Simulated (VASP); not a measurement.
# PtSe2 in VASP: single point with PBE

Aim: the single point of PtSe2 with PBE.

Program: VASP 6.6.1. These are calculated values, not measurements. Logs are shortened: lines on timing, memory, paths and dates and some standing lists are left out, and cuts for length are marked.

### Step 1. The cell of the first run

The cell holds a sheet with vacuum, 3 atoms: a = 3.748 Å, b = 3.748 Å, c = 29.040 Å, α = 90.00°, β = 90.00°, γ = 120.00°.

### Step 2. Single point, PBE

INCAR

```
SYSTEM = PtSe2
ALGO = Normal
DIPOL = 0.5 0.5 0.286
EDIFF = 1E-6
ENCUT = 400
GGA = PE
GGA_COMPAT = .False.
IDIPOL = 3
ISIF = 2
ISMEAR = 0
LASPH = .True.
LCHARG = .False.
LDIPOL = .True.
LREAL = .False.
LWAVE = .False.
NBANDS = 18
NELM = 120
NELMDL = -8
PREC = Accurate
SIGMA = 0.03
```

KPOINTS

```
k-points
0
Gamma
  12 12 1
  0 0 0
```

POSCAR

```
PtSe2
1.0
    3.7483097134      0.0000000000      0.0000000000
   -1.8741548567      3.2461314331      0.0000000000
    0.0000000000      0.0000000000     29.0400000030
Se Pt
2 1
Direct
    0.3333333333      0.6666666667      0.2411218891
    0.6666666667      0.3333333333      0.3311921604
    0.0000000000      0.0000000000      0.2861570248
```

Potentials or basis: VASP PAW PBE potentials, release 64 (Se, Pt).

Started as:

```
$ cat potpaw_PBE.64/Se/POTCAR potpaw_PBE.64/Pt/POTCAR > POTCAR
$ mpirun -np 1 vasp_std > vasp.out
```

OUTCAR:

```text
SYSTEM = PtSe2
   EDIFF = 1E-6
   ENCUT = 400
   GGA = PE
   ISIF = 2
   ISMEAR = 0
   LASPH = .True.
   LREAL = .False.
   NELM = 120
   NELMDL = -8
   PREC = Accurate

 ion  position               nearest neighbor table
   1  0.333  0.667  0.241-   3 2.53   3 2.53   3 2.53
   2  0.667  0.333  0.331-   3 2.53   3 2.53   3 2.53
   3  0.000  0.000  0.286-   2 2.53   2 2.53   2 2.53   1 2.53   1 2.53   1 2.53

  LATTYP: Found a hexagonal cell.
 ALAT       =     3.7483097134
 C/A-ratio  =     7.7474921294

  Lattice vectors:

 A1 = (   3.7483097134,   0.0000000000,   0.0000000000)
 A2 = (  -1.8741548567,   3.2461314331,   0.0000000000)
 A3 = (   0.0000000000,   0.0000000000,  29.0400000030)

Analysis of symmetry for initial positions (statically):
=====================================================================
 Subroutine PRICEL returns:
 Original cell was already a primitive cell.

 Routine SETGRP: Setting up the symmetry group for a
 hexagonal supercell.

 Subroutine GETGRP returns: Found 12 space group operations
 (whereof  6 operations were pure point group operations)
 out of a pool of 24 trial point group operations.

The static configuration has the point symmetry C_3v.
 The point group associated with its full space group is D_3d.

Analysis of symmetry for dynamics (positions and initial velocities):
=====================================================================
 Subroutine PRICEL returns:
 Original cell was already a primitive cell.

 Routine SETGRP: Setting up the symmetry group for a
 hexagonal supercell.

 Subroutine GETGRP returns: Found 12 space group operations
 (whereof  6 operations were pure point group operations)
 out of a pool of 24 trial point group operations.

The dynamic configuration has the point symmetry C_3v.
 The point group associated with its full space group is D_3d.

 Subroutine INISYM returns: Found 12 space group operations
 (whereof  6 operations are pure point group operations),
 and found     1 'primitive' translations

----------------------------------------------------------------------------------------

                                     Primitive cell

  volume of cell :     353.3444

  direct lattice vectors                    reciprocal lattice vectors
     3.748309713  0.000000000  0.000000000     0.266786919  0.154029500  0.000000000
    -1.874154857  3.246131433  0.000000000     0.000000000  0.308058999  0.000000000
     0.000000000  0.000000000 29.040000003     0.000000000  0.000000000  0.034435262

  length of vectors
     3.748309713  3.748309713 29.040000003     0.308058999  0.308058999  0.034435262

  position of ions in fractional coordinates (direct lattice)
     0.333333333  0.666666667  0.241121889
     0.666666667  0.333333333  0.331192160
     0.000000000  0.000000000  0.286157025

  ion indices of the primitive-cell ions
   primitive index   ion index
                 1           1
                 2           2
                 3           3

----------------------------------------------------------------------------------------

 KPOINTS: k-points

Automatic generation of k-mesh.
 Grid dimensions read from file:
 generate k-points for:   12   12    1

 Generating k-lattice:

  Cartesian coordinates                     Fractional coordinates (reciprocal lattice)
     0.022232243  0.012835792  0.000000000     0.083333333 -0.000000000  0.000000000
     0.000000000  0.025671583  0.000000000     0.000000000  0.083333333  0.000000000
     0.000000000  0.000000000  0.034435262     0.000000000  0.000000000  1.000000000

  Length of vectors
     0.025671583  0.025671583  0.034435262

  Shift w.r.t. Gamma in fractional coordinates (k-lattice)
     0.000000000  0.000000000  0.000000000

 Subroutine IBZKPT returns following result:
 ===========================================

 Found     19 irreducible k-points:

 Following reciprocal coordinates:
            Coordinates               Weight
  0.000000  0.000000  0.000000      1.000000
  0.083333  0.000000  0.000000      6.000000
  0.166667  0.000000  0.000000      6.000000
  0.250000 -0.000000  0.000000      6.000000
  0.333333 -0.000000  0.000000      6.000000
  0.416667  0.000000  0.000000      6.000000
[... 11 lines left out ...]
  0.333333  0.250000  0.000000     12.000000
  0.333333  0.333333  0.000000      2.000000
   k-points           NKPTS =     19   k-points in BZ     NKDIM =     19   number of bands    NBANDS=     18
   number of dos      NEDOS =    301   number of ions     NIONS =      3
   total plane-waves  NPLWV = 110592
   dimension x,y,z NGX =    24 NGY =   24 NGZ =  192
   dimension x,y,z NGXF=    48 NGYF=   48 NGZF=  384
   ions per type =               2   1
   NGX,Y,Z   is equivalent  to a cutoff of  10.64, 10.64, 10.99 a.u.
   NGXF,Y,Z  is equivalent  to a cutoff of  21.29, 21.29, 21.98 a.u.
 SYSTEM =  PtSe2
   PREC   = accura    normal or accurate (medium, high low for compatibility)
   ISTART =      0    job   : 0-new  1-cont  2-samecut
   ICHARG =      2    charge: 1-file 2-atom 10-const
   ISPIN  =      1    spin polarized calculation?
   LNONCOLLINEAR =      F non collinear calculations
   LSORBIT =      F    spin-orbit coupling
   LASPH  =      T    aspherical Exc in radial PAW
   ENCUT  =  400.0 eV  29.40 Ry    5.42 a.u.   6.11  6.11 47.36*2*pi/ulx,y,z
   NELM   =    120;   NELMIN=  2; NELMDL= -8     # of ELM steps
   EDIFF  = 0.1E-05   stopping-criterion for ELM
   LREAL  =      F    real-space projection
   EDIFFG = 0.1E-04   stopping-criterion for IOM
   NSW    =      0    number of steps for IOM
   IBRION =     -1    ionic relax: 0-MD 1-quasi-New 2-CG
   NFREE  =      0    steps in history (QN), initial steepest desc. (CG)
   ISIF   =      2    stress and relaxation
   ISYM   =      2    0-nonsym 1-usesym 2-fastsym
   POTIM  = 0.5000    time-step for ionic-motion
   TEBEG  =    0.0;   TEEND  =   0.0 temperature during run
   PSTRESS=    0.0 pullay stress
   NELECT =      22.0000    total number of electrons
   NUPDOWN=      -1.0000    fix difference up-down
   EMIN   =  10.00;   EMAX   =-10.00  energy-range for DOS
   EFERMI =   0.00;   METHOD = LEGACY
   ISMEAR =     0;   SIGMA  =   0.03  broadening in eV -4-tet -1-fermi 0-gaus
   EFERMI_NEDOS =   21; number of points for ismear=-14 and -15
   IALGO  =     38    algorithm
   IMIX   =      4    mixing-type and parameters
     AMIX     =   0.40;   BMIX     =  1.00
     AMIX_MAG =   1.60;   BMIX_MAG =  1.00
  volume/ion in A,a.u.               =     117.78       794.83
  Fermi-wavevector in a.u.,A,eV,Ry     =   0.648858  1.226164  5.728280  0.421017
  Thomas-Fermi vector in A             =   1.717626
   LORBIT       =      0    0 simple, 1 ext, 2 COOP (PROOUT), +10 PAW based schemes
   GGA     = PE    functional components
   LHFCALC =     F    Hartree Fock is set to
   AEXX    =    0.0000 exact exchange contribution
   IVDW    =     0    specifies the selected vdW correction
   LEPSILON=     F    determine dielectric tensor
   LRPA    =     F    only Hartree local field effects (RPA)
 non-spin polarized calculation
 Gauss-broadening in eV      SIGMA  =   0.03
  energy-cutoff  :      400.00
  volume of cell :      353.34
 maximum number of plane-waves:      6480
   NGX = 13   NGY = 13   NGZ = 95

 dipolmoment           0.000000      0.000000     -0.000000 electrons x Angstroem

 number of electron      21.9999996 magnetization

 dipolmoment           0.000000      0.000000      0.000005 electrons x Angstroem

 Free energy of the ion-electron system (eV)
  ---------------------------------------------------
  ext. energy  EPLUGINS =         0.00000000
  ---------------------------------------------------
  free energy    TOTEN  =       -14.29614649 eV

  energy without entropy =      -14.29614649  energy(sigma->0) =      -14.29614649

 E-fermi :  -3.6307     XC(G=0):  -2.3195

 val. band max:       -3.8200248634   @ k =   0.0833   0.0000   0.0000
 cond. band min:      -2.4256629536   @ k =   0.2500  -0.0000   0.0000
 fundamental gap:      1.3943619098
 Fermi energy:        -3.6306955061

 k-point     1 :       0.0000    0.0000    0.0000
  band No.  band energies     occupation
      1     -17.7230      2.00000
      2     -15.9543      2.00000
      3      -8.8225      2.00000
      4      -8.8225      2.00000
      5      -8.7790      2.00000
      6      -6.5896      2.00000
[... 10 lines left out ...]
     17       1.8970      0.00000
     18       2.3281      0.00000

 k-point     2 :       0.0833    0.0000    0.0000
  band No.  band energies     occupation
      1     -17.6508      2.00000
      2     -15.9602      2.00000
      3      -8.8326      2.00000
      4      -8.7778      2.00000
      5      -8.7072      2.00000
      6      -6.6919      2.00000
[... 10 lines left out ...]
     17       2.1894      0.00000
     18       2.4569      0.00000

 k-point     3 :       0.1667    0.0000    0.0000
  band No.  band energies     occupation
      1     -17.4434      2.00000
      2     -15.9777      2.00000
      3      -8.8390      2.00000
      4      -8.6582      2.00000
      5      -8.5078      2.00000
      6      -7.0661      2.00000
[... 10 lines left out ...]
     17       2.4451      0.00000
     18       2.6791      0.00000

 k-point     4 :       0.2500   -0.0000    0.0000
  band No.  band energies     occupation
      1     -17.1309      2.00000
      2     -16.0057      2.00000
      3      -8.8288      2.00000
      4      -8.5114      2.00000
      5      -8.2990      2.00000
      6      -7.6008      2.00000
[... 270 lines left out ...]
      4      -8.5272      2.00000
      5      -8.1432      2.00000
      6      -7.4207      2.00000
[... 10 lines left out ...]
     17       4.6289      0.00000
     18       4.7007      0.00000

 k-point    18 :       0.3333    0.2500    0.0000
  band No.  band energies     occupation
      1     -16.1814      2.00000
      2     -16.1054      2.00000
      3      -9.2079      2.00000
      4      -8.5576      2.00000
      5      -8.2092      2.00000
      6      -7.2724      2.00000
[... 10 lines left out ...]
     17       4.8064      0.00000
     18       5.2240      0.00000

 k-point    19 :       0.3333    0.3333    0.0000
  band No.  band energies     occupation
      1     -16.1145      2.00000
      2     -16.1145      2.00000
      3      -8.9912      2.00000
      4      -8.5759      2.00000
      5      -8.5759      2.00000
      6      -7.1793      2.00000
[... 10 lines left out ...]
     17       4.9661      0.00000
     18       5.0879      0.00000

------------------------ aborting loop because EDIFF is reached ----------------------------------------

 vacuum level on the upper side and lower side of the slab       (xc-potential included)        -0.007        -0.007

  FORCE on cell =-STRESS in cart. coord.  units (eV):
  Direction    XX          YY          ZZ          XY          YZ          ZX
  --------------------------------------------------------------------------------------
  -------------------------------------------------------------------------------------
  Total       -0.0347277     -0.0347277     -0.0270988      0.0000000      0.0000000      0.0000000
  in kB       -0.1574666     -0.1574666     -0.1228748      0.0000000      0.0000000      0.0000000
  external PRESSURE =      -0.1459360 kB  Pullay stress =       0.0000000 kB

 VOLUME and BASIS-vectors are now :
 -----------------------------------------------------------------------------
  energy-cutoff  :      400.00
  volume of cell :      353.34
      direct lattice vectors                 reciprocal lattice vectors
     3.748309713  0.000000000  0.000000000     0.266786919  0.154029500  0.000000000
    -1.874154857  3.246131433  0.000000000     0.000000000  0.308058999  0.000000000
     0.000000000  0.000000000 29.040000003     0.000000000  0.000000000  0.034435262

 POSITION                                       TOTAL-FORCE (eV/Angst)
 -----------------------------------------------------------------------------------
     -0.00000      2.16409      7.00218         0.000000     -0.000000     -0.000676
      1.87415      1.08204      9.61782        -0.000000      0.000000      0.000676
      0.00000      0.00000      8.31000        -0.000000      0.000000      0.000000
 -----------------------------------------------------------------------------------
    total drift:                               -0.000000     -0.000000     -0.000011

  FREE ENERGIE OF THE ION-ELECTRON SYSTEM (eV)
  ---------------------------------------------------
  free  energy   TOTEN  =       -14.2961464876 eV

  energy  without entropy=      -14.2961464876  energy(sigma->0) =      -14.29614649

 vacuum level on the upper side and lower side of the slab         1.905         1.905
```

It took 2.8 min on 1 thread of Intel Xeon 8481C, shared host; peak memory 0.34 GiB.

What came out:

| Quantity | Value |
| --- | --- |
| Free energy | -14.2961 eV |
| Band gap on the k mesh | 1.39 eV (least direct gap 1.58 eV) |

Caveat: spin-orbit coupling is left out, which moves the levels of the heavy elements.
